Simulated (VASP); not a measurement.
# PrHRh3 (P4/mmm) in VASP: a series of runs, part 2 of 2

VASP 6.6.1.

### 3 Single point, PBE

This run uses another cell than the first one, of 25.87 Å³/atom.

Input file INCAR:

```
SYSTEM = PrHRh3
PREC = Accurate
ENCUT = 500
EDIFF = 1E-6
ISMEAR = 0
SIGMA = 0.2
LREAL = .FALSE.
LASPH = .TRUE.
NELM = 200
ALGO = Normal
ISIF = 2
LWAVE = .FALSE.
LCHARG = .FALSE.
GGA = PE
NBANDS = 36
GGA_COMPAT = .FALSE.
LMAXMIX = 6
```

Input file KPOINTS:

```
Automatic mesh
0
G
  4 4 4
  0 0 0
```

Input file POSCAR:

```
PrHRh3
1.0
    5.0200454533      0.0000000000      0.0000000000
    0.0000000000      5.0200454533      0.0000000000
    0.0000000000      0.0000000000      5.1332840379
Pr H Rh
1 1 3
Direct
    0.0000000000      0.0000000000      0.5000000000
    0.5000000000      0.5000000000      0.5000000000
    0.5000000000      0.0000000000      0.5000000000
    0.0000000000      0.5000000000      0.5000000000
    0.0000000000      0.0000000000      0.0000000000
```

Potentials or basis: VASP PAW PBE potentials, release 64 (Pr_3, H, Rh_pv), 4f in core.

Started as:

```sh
$ cat potpaw_PBE.64/Pr_3/POTCAR potpaw_PBE.64/H/POTCAR potpaw_PBE.64/Rh_pv/POTCAR > POTCAR
$ mpirun -np 1 vasp_std > vasp.out
```

OUTCAR:

```text
SYSTEM = PrHRh3
   PREC = Accurate
   ENCUT = 500
   EDIFF = 1E-6
   ISMEAR = 0
   LREAL = .FALSE.
   LASPH = .TRUE.
   NELM = 200
   ISIF = 2
   GGA = PE

 ion  position               nearest neighbor table
   1  0.000  0.000  0.500-   3 2.51   4 2.51   4 2.51   3 2.51   5 2.57   5 2.57
   2  0.500  0.500  0.500-
   3  0.500  0.000  0.500-   1 2.51   1 2.51
   4  0.000  0.500  0.500-   1 2.51   1 2.51
   5  0.000  0.000  0.000-   1 2.57   1 2.57

  LATTYP: Found a simple tetragonal cell.
 ALAT       =     5.0200454533
 C/A-ratio  =     1.0225572827

  Lattice vectors:

 A1 = (   5.0200454533,   0.0000000000,   0.0000000000)
 A2 = (   0.0000000000,   5.0200454533,   0.0000000000)
 A3 = (   0.0000000000,   0.0000000000,   5.1332840379)

Analysis of symmetry for initial positions (statically):
=====================================================================
 Subroutine PRICEL returns:
 Original cell was already a primitive cell.

 Routine SETGRP: Setting up the symmetry group for a
 simple tetragonal supercell.

 Subroutine GETGRP returns: Found 16 space group operations
 (whereof 16 operations were pure point group operations)
 out of a pool of 16 trial point group operations.

The static configuration has the point symmetry D_4h.

Analysis of symmetry for dynamics (positions and initial velocities):
=====================================================================
 Subroutine PRICEL returns:
 Original cell was already a primitive cell.

 Routine SETGRP: Setting up the symmetry group for a
 simple tetragonal supercell.

 Subroutine GETGRP returns: Found 16 space group operations
 (whereof 16 operations were pure point group operations)
 out of a pool of 16 trial point group operations.

The dynamic configuration has the point symmetry D_4h.

 Subroutine INISYM returns: Found 16 space group operations
 (whereof 16 operations are pure point group operations),
 and found     1 'primitive' translations

----------------------------------------------------------------------------------------

                                     Primitive cell

  volume of cell :     129.3632

  direct lattice vectors                    reciprocal lattice vectors
     5.020045453  0.000000000  0.000000000     0.199201384  0.000000000  0.000000000
     0.000000000  5.020045453  0.000000000     0.000000000  0.199201384  0.000000000
     0.000000000  0.000000000  5.133284038     0.000000000  0.000000000  0.194807066

  length of vectors
     5.020045453  5.020045453  5.133284038     0.199201384  0.199201384  0.194807066

  position of ions in fractional coordinates (direct lattice)
     0.000000000  0.000000000  0.500000000
     0.500000000  0.500000000  0.500000000
     0.500000000  0.000000000  0.500000000
     0.000000000  0.500000000  0.500000000
     0.000000000  0.000000000  0.000000000

  ion indices of the primitive-cell ions
   primitive index   ion index
                 1           1
                 2           2
                 3           3
                 4           4
                 5           5

----------------------------------------------------------------------------------------

 KPOINTS: Automatic mesh

Automatic generation of k-mesh.
 Grid dimensions read from file:
 generate k-points for:    4    4    4

 Generating k-lattice:

  Cartesian coordinates                     Fractional coordinates (reciprocal lattice)
     0.049800346  0.000000000  0.000000000     0.250000000  0.000000000  0.000000000
     0.000000000  0.049800346  0.000000000     0.000000000  0.250000000  0.000000000
     0.000000000  0.000000000  0.048701766     0.000000000  0.000000000  0.250000000

  Length of vectors
     0.049800346  0.049800346  0.048701766

  Shift w.r.t. Gamma in fractional coordinates (k-lattice)
     0.000000000  0.000000000  0.000000000

 Subroutine IBZKPT returns following result:
 ===========================================

 Found     18 irreducible k-points:

 Following reciprocal coordinates:
            Coordinates               Weight
  0.000000  0.000000  0.000000      1.000000
  0.250000  0.000000  0.000000      4.000000
  0.500000  0.000000  0.000000      2.000000
  0.250000  0.250000  0.000000      4.000000
  0.500000  0.250000  0.000000      4.000000
  0.500000  0.500000  0.000000      1.000000
[... 10 lines left out ...]
  0.500000  0.250000  0.500000      4.000000
  0.500000  0.500000  0.500000      1.000000
   k-points           NKPTS =     18   k-points in BZ     NKDIM =     18   number of bands    NBANDS=     36
   number of dos      NEDOS =    301   number of ions     NIONS =      5
   total plane-waves  NPLWV =  64000
   dimension x,y,z NGX =    40 NGY =   40 NGZ =   40
   dimension x,y,z NGXF=    80 NGYF=   80 NGZF=   80
   ions per type =               1   1   3
   NGX,Y,Z   is equivalent  to a cutoff of  13.25, 13.25, 12.95 a.u.
   NGXF,Y,Z  is equivalent  to a cutoff of  26.49, 26.49, 25.91 a.u.
 SYSTEM =  PrHRh3
   PREC   = accura    normal or accurate (medium, high low for compatibility)
   ISTART =      0    job   : 0-new  1-cont  2-samecut
   ICHARG =      2    charge: 1-file 2-atom 10-const
   ISPIN  =      1    spin polarized calculation?
   LNONCOLLINEAR =      F non collinear calculations
   LSORBIT =      F    spin-orbit coupling
   LASPH  =      T    aspherical Exc in radial PAW
   ENCUT  =  500.0 eV  36.75 Ry    6.06 a.u.   9.15  9.15  9.36*2*pi/ulx,y,z
   NELM   =    200;   NELMIN=  2; NELMDL= -5     # of ELM steps
   EDIFF  = 0.1E-05   stopping-criterion for ELM
   LREAL  =      F    real-space projection
   EDIFFG = 0.1E-04   stopping-criterion for IOM
   NSW    =      0    number of steps for IOM
   IBRION =     -1    ionic relax: 0-MD 1-quasi-New 2-CG
   NFREE  =      0    steps in history (QN), initial steepest desc. (CG)
   ISIF   =      2    stress and relaxation
   ISYM   =      2    0-nonsym 1-usesym 2-fastsym
   POTIM  = 0.5000    time-step for ionic-motion
   TEBEG  =    0.0;   TEEND  =   0.0 temperature during run
   PSTRESS=    0.0 pullay stress
   NELECT =      57.0000    total number of electrons
   NUPDOWN=      -1.0000    fix difference up-down
   EMIN   =  10.00;   EMAX   =-10.00  energy-range for DOS
   EFERMI =   0.00;   METHOD = LEGACY
   ISMEAR =     0;   SIGMA  =   0.20  broadening in eV -4-tet -1-fermi 0-gaus
   EFERMI_NEDOS =   21; number of points for ismear=-14 and -15
   IALGO  =     38    algorithm
   IMIX   =      4    mixing-type and parameters
     AMIX     =   0.40;   BMIX     =  1.00
     AMIX_MAG =   1.60;   BMIX_MAG =  1.00
  volume/ion in A,a.u.               =      25.87       174.60
  Fermi-wavevector in a.u.,A,eV,Ry     =   1.245746  2.354119 21.114659  1.551884
  Thomas-Fermi vector in A             =   2.379955
   LORBIT       =      0    0 simple, 1 ext, 2 COOP (PROOUT), +10 PAW based schemes
   GGA     = PE    functional components
   LHFCALC =     F    Hartree Fock is set to
   AEXX    =    0.0000 exact exchange contribution
   IVDW    =     0    specifies the selected vdW correction
   LEPSILON=     F    determine dielectric tensor
   LRPA    =     F    only Hartree local field effects (RPA)
 non-spin polarized calculation
 Gauss-broadening in eV      SIGMA  =   0.20
  energy-cutoff  :      500.00
  volume of cell :      129.36
 maximum number of plane-waves:      3308
 NGX is ok and might be reduce to    40

 number of electron      56.9999994 magnetization

 Free energy of the ion-electron system (eV)
  ---------------------------------------------------
  ext. energy  EPLUGINS =         0.00000000
  ---------------------------------------------------
  free energy    TOTEN  =       -22.08118626 eV

  energy without entropy =      -21.89914893  energy(sigma->0) =      -21.99016759

 E-fermi :   2.0994     XC(G=0):  -8.9480

 val. band max:        2.0898525174   @ k =   0.5000   0.5000   0.5000
 cond. band min:       2.1751712484   @ k =   0.5000   0.2500   0.2500
 fundamental gap:      0.0853187310
 Fermi energy:         2.0994285929

 k-point     1 :       0.0000    0.0000    0.0000
  band No.  band energies     occupation
      1     -43.3927      2.00000
      2     -43.3927      2.00000
      3     -43.0323      2.00000
      4     -42.9294      2.00000
      5     -42.9294      2.00000
      6     -42.6989      2.00000
[... 691 lines left out ...]
     35       5.1352      0.00000
     36       5.1693      0.00000

------------------------ aborting loop because EDIFF is reached ----------------------------------------

  FORCE on cell =-STRESS in cart. coord.  units (eV):
  Direction    XX          YY          ZZ          XY          YZ          ZX
  --------------------------------------------------------------------------------------
  -------------------------------------------------------------------------------------
  Total        0.2308838      0.2308838      0.1215170      0.0000000      0.0000000      0.0000000
  in kB        2.8595223      2.8595223      1.5050017      0.0000000      0.0000000      0.0000000
  external PRESSURE =       2.4080154 kB  Pullay stress =       0.0000000 kB

 VOLUME and BASIS-vectors are now :
 -----------------------------------------------------------------------------
  energy-cutoff  :      500.00
  volume of cell :      129.36
      direct lattice vectors                 reciprocal lattice vectors
     5.020045453  0.000000000  0.000000000     0.199201384  0.000000000  0.000000000
     0.000000000  5.020045453  0.000000000     0.000000000  0.199201384  0.000000000
     0.000000000  0.000000000  5.133284038     0.000000000  0.000000000  0.194807066

 POSITION                                       TOTAL-FORCE (eV/Angst)
 -----------------------------------------------------------------------------------
      0.00000      0.00000      2.56664         0.000000      0.000000      0.000000
      2.51002      2.51002      2.56664         0.000000      0.000000      0.000000
      2.51002      0.00000      2.56664         0.000000      0.000000      0.000000
      0.00000      2.51002      2.56664         0.000000      0.000000      0.000000
      0.00000      0.00000      0.00000         0.000000      0.000000      0.000000
 -----------------------------------------------------------------------------------
    total drift:                               -0.000000     -0.000000     -0.000000

  FREE ENERGIE OF THE ION-ELECTRON SYSTEM (eV)
  ---------------------------------------------------
  free  energy   TOTEN  =       -22.0811862571 eV

  energy  without entropy=      -21.8991489269  energy(sigma->0) =      -21.99016759
```

Wall time 75 s (1 thread of Intel Xeon Platinum 8488C (Sapphire Rapids), shared host); peak memory 0.29 GiB.

Results:

```
Free energy            : -22.0812 eV
Pressure               : 0.2 GPa
Band gap on the k mesh : zero (an odd number of electrons rules out a gap without spin polarisation)
```

Stress tensor (GPa, compression positive):
```
0.29 0.00 0.00
0.00 0.29 0.00
0.00 0.00 0.15
```

Levels at points of the mesh, in eV from the Fermi level:
```csv
k point,band 27,band 28,band 29,band 30,band 31,band 32
"(0.00, 0.00, 0.00)",-0.25,-0.24,0.13,1.90,2.62,3.80
"(0.50, 0.00, 0.00)",-0.29,-0.25,-0.20,0.29,2.51,3.30
"(0.50, 0.50, 0.00)",-0.31,-0.31,-0.20,0.42,1.84,1.84
"(0.00, 0.00, 0.50)",-0.46,-0.31,-0.30,0.79,2.51,3.28
"(0.50, 0.00, 0.50)",-0.08,-0.07,0.08,0.52,0.92,1.79
"(0.50, 0.50, 0.50)",-0.06,-0.06,-0.01,0.55,0.55,2.87
```

Caveat: spin-orbit coupling is left out, which moves the levels of the heavy elements; the 4f electrons are frozen in the core, so they carry no moment and show no levels. Spin polarisation is off, so any magnetic state and its effect on volume and gap are missing.

### 4 Single point, PBE

This run uses another cell than the first one, of 25.88 Å³/atom.

Input file INCAR:

```
SYSTEM = PrHRh3
PREC = Accurate
ENCUT = 500
EDIFF = 1E-6
ISMEAR = 0
SIGMA = 0.2
LREAL = .False.
LASPH = .True.
NELM = 200
ALGO = Normal
ISIF = 2
LWAVE = .False.
LCHARG = .False.
GGA = PE
NBANDS = 36
GGA_COMPAT = .False.
LMAXMIX = 6
```

Input file KPOINTS:

```
Automatic mesh
0
Gamma
  4 4 4
  0 0 0
```

Input file POSCAR:

```
PrHRh3
1.0
    5.0204327859      0.0000000000      0.0000000000
    0.0000000000      5.0204327859      0.0000000000
    0.0000000000      0.0000000000      5.1332125293
Pr H Rh
1 1 3
Direct
    0.0000000000      0.0000000000      0.0000000000
    0.5000000000      0.5000000000      0.0000000000
    0.0000000000      0.5000000000      0.0000000000
    0.5000000000      0.0000000000      0.0000000000
    0.0000000000      0.0000000000      0.5000000000
```

Potentials or basis: VASP PAW PBE potentials, release 64 (Pr_3, H, Rh_pv), 4f in core.

Started as:

```sh
$ cat potpaw_PBE.64/Pr_3/POTCAR potpaw_PBE.64/H/POTCAR potpaw_PBE.64/Rh_pv/POTCAR > POTCAR
$ mpirun -np 1 vasp_std > vasp.out
```

OUTCAR:

```text
SYSTEM = PrHRh3
   PREC = Accurate
   ENCUT = 500
   EDIFF = 1E-6
   ISMEAR = 0
   LREAL = .False.
   LASPH = .True.
   NELM = 200
   ISIF = 2
   GGA = PE

 ion  position               nearest neighbor table
   1  0.000  0.000  0.000-   3 2.51   4 2.51   3 2.51   4 2.51   5 2.57   5 2.57
   2  0.500  0.500  0.000-
   3  0.000  0.500  0.000-   1 2.51   1 2.51
   4  0.500  0.000  0.000-   1 2.51   1 2.51
   5  0.000  0.000  0.500-   1 2.57   1 2.57

  LATTYP: Found a simple tetragonal cell.
 ALAT       =     5.0204327859
 C/A-ratio  =     1.0224641477

  Lattice vectors:

 A1 = (   5.0204327859,   0.0000000000,   0.0000000000)
 A2 = (   0.0000000000,   5.0204327859,   0.0000000000)
 A3 = (   0.0000000000,   0.0000000000,   5.1332125293)

Analysis of symmetry for initial positions (statically):
=====================================================================
 Subroutine PRICEL returns:
 Original cell was already a primitive cell.

 Routine SETGRP: Setting up the symmetry group for a
 simple tetragonal supercell.
[... 164 lines left out ...]

  energy without entropy =      -21.89911845  energy(sigma->0) =      -21.99017090

 E-fermi :   2.0984     XC(G=0):  -8.9474

 val. band max:        2.0888590423   @ k =   0.5000   0.5000   0.5000
 cond. band min:       2.1740504518   @ k =   0.5000   0.2500   0.2500
 fundamental gap:      0.0851914095
 Fermi energy:         2.0983839390

 k-point     1 :       0.0000    0.0000    0.0000
  band No.  band energies     occupation
      1     -43.3931      2.00000
      2     -43.3931      2.00000
      3     -43.0334      2.00000
      4     -42.9301      2.00000
      5     -42.9301      2.00000
      6     -42.6997      2.00000
[... 691 lines left out ...]
     35       5.1200      0.00000
     36       5.1351      0.00000

------------------------ aborting loop because EDIFF is reached ----------------------------------------

  FORCE on cell =-STRESS in cart. coord.  units (eV):
  Direction    XX          YY          ZZ          XY          YZ          ZX
  --------------------------------------------------------------------------------------
  -------------------------------------------------------------------------------------
  Total        0.2218241      0.2218241      0.1221868      0.0000000      0.0000000      0.0000000
  in kB        2.7469316      2.7469316      1.5130854      0.0000000      0.0000000      0.0000000
  external PRESSURE =       2.3356495 kB  Pullay stress =       0.0000000 kB

 VOLUME and BASIS-vectors are now :
 -----------------------------------------------------------------------------
  energy-cutoff  :      500.00
  volume of cell :      129.38
      direct lattice vectors                 reciprocal lattice vectors
     5.020432786  0.000000000  0.000000000     0.199186015  0.000000000  0.000000000
     0.000000000  5.020432786  0.000000000     0.000000000  0.199186015  0.000000000
     0.000000000  0.000000000  5.133212529     0.000000000  0.000000000  0.194809779

 POSITION                                       TOTAL-FORCE (eV/Angst)
 -----------------------------------------------------------------------------------
      0.00000      0.00000      0.00000         0.000000      0.000000      0.000000
      2.51022      2.51022      0.00000         0.000000      0.000000      0.000000
      0.00000      2.51022      0.00000         0.000000      0.000000      0.000000
      2.51022      0.00000      0.00000         0.000000      0.000000      0.000000
      0.00000      0.00000      2.56661         0.000000      0.000000      0.000000
 -----------------------------------------------------------------------------------
    total drift:                               -0.000000      0.000000     -0.000000

  FREE ENERGIE OF THE ION-ELECTRON SYSTEM (eV)
  ---------------------------------------------------
  free  energy   TOTEN  =       -22.0812233580 eV

  energy  without entropy=      -21.8991184466  energy(sigma->0) =      -21.99017090
```

It took 82 s on 1 thread of Intel Xeon Platinum 8488C (Sapphire Rapids), shared host; peak memory 0.28 GiB.

What came out:

```
Free energy            : -22.0812 eV
Pressure               : 0.2 GPa
Band gap on the k mesh : zero (an odd number of electrons rules out a gap without spin polarisation)
```

Stress tensor (GPa, compression positive):
```
0.27 0.00 0.00
0.00 0.27 0.00
0.00 0.00 0.15
```

Caveat: spin-orbit coupling is left out, which moves the levels of the heavy elements; the 4f electrons are frozen in the core, so they carry no moment and show no levels.

The gap in the log of VASP goes by the Fermi energy; the results here count the filled bands.